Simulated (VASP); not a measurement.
# ScMnC4N4 (P-43m) in VASP: notebook

Runs on ScMnC4N4. Level: PBE. Tasks: single point.

All numbers are computed with VASP 6.6.1; they aren't measurements. Logs are shortened: lines on timing, memory, paths and dates and some standing lists are left out, and cuts for length are marked.

### 1 The cell of the first run

The structure is cubic, space group P-43m (No. 215). The conventional cell has a = 6.030 Å, b = 6.030 Å, c = 6.030 Å, α = 90.00°, β = 90.00°, γ = 90.00°. Within 2.7 Å of Sc (site symmetry -43m) lie 4 C at 2.02 Å. Mn (site symmetry -43m) has 4 N at 2.03 Å within 2.7 Å. Within 1.6 Å of C (site symmetry 3m) lie 1 N at 1.17 Å. Within 1.6 Å of N (site symmetry 3m) lie 1 C at 1.17 Å.

### 2 Single point, PBE, collinear spin, ferromagnetic start

Contents of INCAR:

```
ALGO = Normal ; EDIFF = 1E-6
ENCUT = 520 ; GGA = PE
ISIF = 2 ; ISMEAR = 0
ISPIN = 2 ; LASPH = T
LCHARG = F ; LMAXMIX = 4
LORBIT = 11 ; LREAL = F
LWAVE = F ; MAGMOM = 0 4 0 0 0 0 0 0 0 0
NBANDS = 45 ; NELM = 150
PREC = Accurate ; SIGMA = 0.1
```

Contents of KPOINTS:

```
k-points
0
Gamma
  4 4 4
```

Contents of POSCAR:

```
ScMnC4N4
1.0
    6.0298462100      0.0000000000      0.0000000000
    0.0000000000      6.0298462100      0.0000000000
    0.0000000000      0.0000000000      6.0298462100
Sc Mn C N
1 1 4 4
Direct
    0.0000000000      0.0000000000      0.0000000000
    0.5000000000      0.5000000000      0.5000000000
    0.1936039800      0.1936039800      0.1936039800
    0.1936039800      0.8063960200      0.8063960200
    0.8063960200      0.1936039800      0.8063960200
    0.8063960200      0.8063960200      0.1936039800
    0.3056300300      0.3056300300      0.3056300300
    0.3056300300      0.6943699700      0.6943699700
    0.6943699700      0.3056300300      0.6943699700
    0.6943699700      0.6943699700      0.3056300300
```

Potentials or basis: VASP PAW PBE potentials, release 64 (Sc_sv, Mn_pv, C, N).

Started as:

```console
cat potpaw_PBE.64/Sc_sv/POTCAR potpaw_PBE.64/Mn_pv/POTCAR potpaw_PBE.64/C/POTCAR potpaw_PBE.64/N/POTCAR > POTCAR
mpirun -np 1 vasp_std > vasp.out
```

OUTCAR:

```text
EDIFF = 1E-6
   ENCUT = 520
   GGA = PE
   ISIF = 2
   ISMEAR = 0
   ISPIN = 2
   LASPH = T
   LORBIT = 11
   LREAL = F
   NELM = 150
   PREC = Accurate

 ion  position               nearest neighbor table
   1  0.000  0.000  0.000-   3 2.02   4 2.02   5 2.02   6 2.02
   2  0.500  0.500  0.500-   7 2.03   8 2.03   9 2.03  10 2.03
   3  0.194  0.194  0.194-   7 1.17   1 2.02
   4  0.194  0.806  0.806-   8 1.17   1 2.02
   5  0.806  0.194  0.806-   9 1.17   1 2.02
   6  0.806  0.806  0.194-  10 1.17   1 2.02
   7  0.306  0.306  0.306-   3 1.17   2 2.03
   8  0.306  0.694  0.694-   4 1.17   2 2.03
   9  0.694  0.306  0.694-   5 1.17   2 2.03
  10  0.694  0.694  0.306-   6 1.17   2 2.03

  LATTYP: Found a simple cubic cell.
 ALAT       =     6.0298462100

  Lattice vectors:

 A1 = (   6.0298462100,   0.0000000000,   0.0000000000)
 A2 = (   0.0000000000,   6.0298462100,   0.0000000000)
 A3 = (   0.0000000000,   0.0000000000,   6.0298462100)

Analysis of symmetry for initial positions (statically):
=====================================================================
 Subroutine PRICEL returns:
 Original cell was already a primitive cell.

 Routine SETGRP: Setting up the symmetry group for a
 simple cubic supercell.

 Subroutine GETGRP returns: Found 24 space group operations
 (whereof 24 operations were pure point group operations)
 out of a pool of 48 trial point group operations.

The static configuration has the point symmetry T_d .

Analysis of symmetry for dynamics (positions and initial velocities):
=====================================================================
 Subroutine PRICEL returns:
 Original cell was already a primitive cell.

 Routine SETGRP: Setting up the symmetry group for a
 simple cubic supercell.

 Subroutine GETGRP returns: Found 24 space group operations
 (whereof 24 operations were pure point group operations)
 out of a pool of 48 trial point group operations.

The dynamic configuration has the point symmetry T_d .

Analysis of structural, dynamic, and magnetic symmetry:
=====================================================================
 Subroutine PRICEL returns:
 Original cell was already a primitive cell.

 Routine SETGRP: Setting up the symmetry group for a
 simple cubic supercell.

 Subroutine GETGRP returns: Found 24 space group operations
 (whereof 24 operations were pure point group operations)
 out of a pool of 48 trial point group operations.

The overall configuration has the point symmetry T_d .

 Subroutine INISYM returns: Found 24 space group operations
 (whereof 24 operations are pure point group operations),
 and found     1 'primitive' translations

----------------------------------------------------------------------------------------

                                     Primitive cell

  volume of cell :     219.2395

  direct lattice vectors                    reciprocal lattice vectors
     6.029846210  0.000000000  0.000000000     0.165841709  0.000000000  0.000000000
     0.000000000  6.029846210  0.000000000     0.000000000  0.165841709  0.000000000
     0.000000000  0.000000000  6.029846210     0.000000000  0.000000000  0.165841709

  length of vectors
     6.029846210  6.029846210  6.029846210     0.165841709  0.165841709  0.165841709

  position of ions in fractional coordinates (direct lattice)
     0.000000000  0.000000000  0.000000000
     0.500000000  0.500000000  0.500000000
     0.193603980  0.193603980  0.193603980
     0.193603980  0.806396020  0.806396020
     0.806396020  0.193603980  0.806396020
     0.806396020  0.806396020  0.193603980
     0.305630030  0.305630030  0.305630030
     0.305630030  0.694369970  0.694369970
     0.694369970  0.305630030  0.694369970
     0.694369970  0.694369970  0.305630030

  ion indices of the primitive-cell ions
   primitive index   ion index
                 1           1
                 2           2
                 3           3
                 4           4
                 5           5
                 6           6
                 7           7
[... 49 lines left out ...]
   NGXF,Y,Z  is equivalent  to a cutoff of  26.47, 26.47, 26.47 a.u.
 SYSTEM =  unknown system
   PREC   = accura    normal or accurate (medium, high low for compatibility)
   ISTART =      0    job   : 0-new  1-cont  2-samecut
   ICHARG =      2    charge: 1-file 2-atom 10-const
   ISPIN  =      2    spin polarized calculation?
   LNONCOLLINEAR =      F non collinear calculations
   LSORBIT =      F    spin-orbit coupling
   LASPH  =      T    aspherical Exc in radial PAW
   ENCUT  =  520.0 eV  38.22 Ry    6.18 a.u.  11.21 11.21 11.21*2*pi/ulx,y,z
   NELM   =    150;   NELMIN=  2; NELMDL= -5     # of ELM steps
   EDIFF  = 0.1E-05   stopping-criterion for ELM
   LREAL  =      F    real-space projection
   EDIFFG = 0.1E-04   stopping-criterion for IOM
   NSW    =      0    number of steps for IOM
   IBRION =     -1    ionic relax: 0-MD 1-quasi-New 2-CG
   NFREE  =      0    steps in history (QN), initial steepest desc. (CG)
   ISIF   =      2    stress and relaxation
   ISYM   =      2    0-nonsym 1-usesym 2-fastsym
   POTIM  = 0.5000    time-step for ionic-motion
   TEBEG  =    0.0;   TEEND  =   0.0 temperature during run
   PSTRESS=    0.0 pullay stress
   NELECT =      60.0000    total number of electrons
   NUPDOWN=      -1.0000    fix difference up-down
   EMIN   =  10.00;   EMAX   =-10.00  energy-range for DOS
   EFERMI =   0.00;   METHOD = LEGACY
   ISMEAR =     0;   SIGMA  =   0.10  broadening in eV -4-tet -1-fermi 0-gaus
   EFERMI_NEDOS =   21; number of points for ismear=-14 and -15
   IALGO  =     38    algorithm
   IMIX   =      4    mixing-type and parameters
     AMIX     =   0.40;   BMIX     =  1.00
     AMIX_MAG =   1.60;   BMIX_MAG =  1.00
  volume/ion in A,a.u.               =      21.92       147.95
  Fermi-wavevector in a.u.,A,eV,Ry     =   1.062884  2.008559 15.370793  1.129721
  Thomas-Fermi vector in A             =   2.198349
   LORBIT       =     11    0 simple, 1 ext, 2 COOP (PROOUT), +10 PAW based schemes
   GGA     = PE    functional components
   LHFCALC =     F    Hartree Fock is set to
   AEXX    =    0.0000 exact exchange contribution
   IVDW    =     0    specifies the selected vdW correction
   LEPSILON=     F    determine dielectric tensor
   LRPA    =     F    only Hartree local field effects (RPA)
 spin polarized calculation
 Gauss-broadening in eV      SIGMA  =   0.10
  energy-cutoff  :      520.00
  volume of cell :      219.24
 maximum number of plane-waves:      5940
 NGX is ok and might be reduce to    48

 number of electron      60.0000018 magnetization       4.0008414

 Free energy of the ion-electron system (eV)
  ---------------------------------------------------
  ext. energy  EPLUGINS =         0.00000000
  ---------------------------------------------------
  free energy    TOTEN  =       -82.60327884 eV

  energy without entropy =      -82.56564432  energy(sigma->0) =      -82.58446158

 E-fermi :   0.4411     XC(G=0):  -6.9373

 val. band max:        0.4331039039   @ k =   0.5000   0.5000   0.2500
 cond. band min:       0.4575123655   @ k =   0.2500   0.2500   0.0000
 fundamental gap:      0.0244084616
 Fermi energy:         0.4410981265

 spin component 1

 k-point     1 :       0.0000    0.0000    0.0000
  band No.  band energies     occupation
      1     -50.0593      1.00000
      2     -50.0593      1.00000
      3     -50.0593      1.00000
      4     -48.6659      1.00000
      5     -27.4828      1.00000
      6     -27.4828      1.00000
[... 439 lines left out ...]
     41       5.6626      0.00000
     42       5.6626      0.00000
 Fermi energy:         0.4410981265

 spin component 2

 k-point     1 :       0.0000    0.0000    0.0000
  band No.  band energies     occupation
      1     -48.8414      1.00000
      2     -45.8547      1.00000
      3     -45.8547      1.00000
      4     -45.8547      1.00000
      5     -27.6650      1.00000
      6     -27.6650      1.00000
[... 439 lines left out ...]
     41       5.9678      0.00000
     42       5.9678      0.00000
 [bands above 42 left out]

------------------------ aborting loop because EDIFF is reached ----------------------------------------

  FORCE on cell =-STRESS in cart. coord.  units (eV):
  Direction    XX          YY          ZZ          XY          YZ          ZX
  --------------------------------------------------------------------------------------
  -------------------------------------------------------------------------------------
  Total        9.2928272      9.2928272      9.2928272      0.0000000     -0.0000000      0.0000000
  in kB       67.9109392     67.9109392     67.9109392      0.0000000     -0.0000000      0.0000000
  external PRESSURE =      67.9109392 kB  Pullay stress =       0.0000000 kB

 VOLUME and BASIS-vectors are now :
 -----------------------------------------------------------------------------
  energy-cutoff  :      520.00
  volume of cell :      219.24
      direct lattice vectors                 reciprocal lattice vectors
     6.029846210  0.000000000  0.000000000     0.165841709  0.000000000  0.000000000
     0.000000000  6.029846210  0.000000000     0.000000000  0.165841709  0.000000000
     0.000000000  0.000000000  6.029846210     0.000000000  0.000000000  0.165841709

 POSITION                                       TOTAL-FORCE (eV/Angst)
 -----------------------------------------------------------------------------------
      0.00000      0.00000      0.00000         0.000000      0.000000     -0.000000
      3.01492      3.01492      3.01492         0.000000      0.000000     -0.000000
      1.16740      1.16740      1.16740         1.255674      1.255674      1.255674
      1.16740      4.86244      4.86244         1.255674     -1.255674     -1.255674
      4.86244      1.16740      4.86244        -1.255674      1.255674     -1.255674
      4.86244      4.86244      1.16740        -1.255674     -1.255674      1.255674
      1.84290      1.84290      1.84290         0.786233      0.786233      0.786233
      1.84290      4.18694      4.18694         0.786233     -0.786233     -0.786233
      4.18694      1.84290      4.18694        -0.786233      0.786233     -0.786233
      4.18694      4.18694      1.84290        -0.786233     -0.786233      0.786233
 -----------------------------------------------------------------------------------
    total drift:                                0.000000      0.000000     -0.000000

  FREE ENERGIE OF THE ION-ELECTRON SYSTEM (eV)
  ---------------------------------------------------
  free  energy   TOTEN  =       -82.6032788448 eV

  energy  without entropy=      -82.5656443221  energy(sigma->0) =      -82.58446158

 total charge

# of ion       s       p       d       tot
------------------------------------------
    1        2.316   6.303   1.380   9.998
    2        0.241   6.262   4.954  11.458
    3        0.985   1.670   0.000   2.655
    4        0.985   1.670   0.000   2.655
    5        0.985   1.670   0.000   2.655
    6        0.985   1.670   0.000   2.655
    7        1.309   2.572   0.000   3.881
    8        1.309   2.572   0.000   3.881
    9        1.309   2.572   0.000   3.881
   10        1.309   2.572   0.000   3.881
--------------------------------------------------
tot         11.733  29.533   6.334  47.599

 magnetization (x)

# of ion       s       p       d       tot
------------------------------------------
    1       -0.003  -0.001  -0.214  -0.219
    2        0.020   0.067   3.843   3.930
    3        0.004   0.034   0.000   0.039
    4        0.004   0.034   0.000   0.039
    5        0.004   0.034   0.000   0.039
    6        0.004   0.034   0.000   0.039
    7        0.000  -0.040   0.000  -0.039
    8        0.000  -0.040   0.000  -0.039
    9        0.000  -0.040   0.000  -0.039
   10        0.000  -0.040   0.000  -0.039
--------------------------------------------------
tot          0.036   0.045   3.629   3.710
```

Wall time 6.5 min (1 thread of Intel Xeon 8481C, shared host); peak memory 0.51 GiB.

What came out:

* Free energy: -82.6033 eV
* Pressure: 6.8 GPa
* Largest force: 2.175 eV/Å
* Band gap on the k mesh: zero (filled and empty bands overlap)
* Net moment: 4.00 μB per cell
* Site moments: Sc -0.22; Mn +3.93; C +0.04; N -0.04 μB
* Valence electrons inside the program's atomic spheres: Sc 10.00; Mn 11.46; C 2.65; N 3.88

Forces in eV/Å, atoms in the order of the input:
```
Sc   0.000  0.000  0.000
Mn   0.000  0.000  0.000
C    1.256  1.256  1.256
C    1.256 -1.256 -1.256
C   -1.256  1.256 -1.256
C   -1.256 -1.256  1.256
N    0.786  0.786  0.786
N    0.786 -0.786 -0.786
N   -0.786  0.786 -0.786
N   -0.786 -0.786  0.786
```

Caveat: the cell stands under pressure; a cell with one magnetic atom can't hold antiferromagnetic order, which such compounds often take; forces of over 1 eV/Å act on the atoms, so gaps and moduli don't describe the material at rest. With open d or f shells a metallic result of PBE can be an artefact of self-interaction; +U or a hybrid may open a gap.

(Part 1 of 2 ends here.)

The gap in the log of VASP goes by the Fermi energy; the results here count the filled bands.